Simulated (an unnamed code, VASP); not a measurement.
**One calculation of CsI, two programs**

```
Cs I
1.0
     0.00000    3.72909    3.72909
     3.72909    0.00000    3.72909
     3.72909    3.72909    0.00000
Cs I
1 1
Direct
  0.00000 0.00000 0.00000
  0.50000 0.50000 0.50000
```

Alike in both runs: functional LDA; k mesh 6 × 6 × 6; no spin polarisation.

The unnamed code relaxed the structure, and its values are those at the end. VASP's run is a single point on that final structure, the one shown.

|  | VASP | unnamed code |
| --- | --- | --- |
| version | VASP 6.6.1 | unnamed code |
| potentials or method | VASP PAW LDA potentials, release 64 (Cs_sv, I), cutoff 500 eV | scalar-relativistic, plane waves, PAW |
| occupations | gaussian, width 0.01 eV | fixed |
| valence electrons in the cell | 16 | 26 |

```tsv
	VASP	unnamed code	unnamed code less VASP
gap on the k mesh at the Fermi level (eV)	3.83	3.83	-0.002
least direct gap on the mesh (eV)	3.83	3.83	-0.002
pressure (GPa)	0.0	0.0	-0.05
```

LDA's correlation is that of Perdew and Zunger in VASP and of Perdew and Wang (1992) in the unnamed code. VASP's potentials hold 16 valence electrons a cell and the unnamed code's 26, so a difference there can come from the potentials and not from the codes.

Spin-orbit coupling is off throughout.
